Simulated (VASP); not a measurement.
A run of VASP 6.6.1 is set up as follows.

Contents of INCAR:

```
  ALGO = Normal
  EDIFF = 1E-6
  ENCUT = 600
  GGA = PE
  GGA_COMPAT = False
  ISIF = 2
  ISMEAR = 0
  LASPH = True
  LCHARG = False
  LREAL = False
  LWAVE = False
  NBANDS = 19
  NELM = 120
  PREC = Accurate
  SIGMA = 0.01
```

Contents of KPOINTS:

```
k-points
0
Gamma
  6 6 6
```

The input POSCAR:

```
ZrO2
1.0
    0.0000000000      2.4429250423      2.5870943661
    2.4429250423      0.0000000000      2.5870943661
    2.4429250423      2.4429250423      0.0000000000
Zr O
1 2
Direct
    0.0000000000      0.0000000000      0.0000000000
    0.2500000000      0.2500000000      0.2500000000
    0.7500000000      0.7500000000      0.7500000000
```

Potentials or basis: VASP PAW PBE potentials, release 64 (Zr_sv, O).

Command:

```bash
$ cat potpaw_PBE.64/Zr_sv/POTCAR potpaw_PBE.64/O/POTCAR > POTCAR
$ mpirun -np 1 vasp_std > vasp.out
```

Question: Predict the band gap on the k mesh.

Answer: 2.89 eV (least direct gap 3.42 eV).

Question: Estimate the pressure.

Answer: 22.9 GPa.

Stress tensor (GPa, compression positive):
```
31.97  0.00  0.00
 0.00 31.97  0.00
 0.00  0.00  4.62
```

Caveat: the cell differs from its parent crystal (epitaxial xy strain -4.0%); the cell stands under pressure. A k mesh can miss the band edges.

Timing: the PBE single point behind this (3 atoms in its input) needed 14 s (wall time) on one MPI rank of AMD EPYC 9R45 (Zen 5). The host was shared with other jobs, which can slow a run.
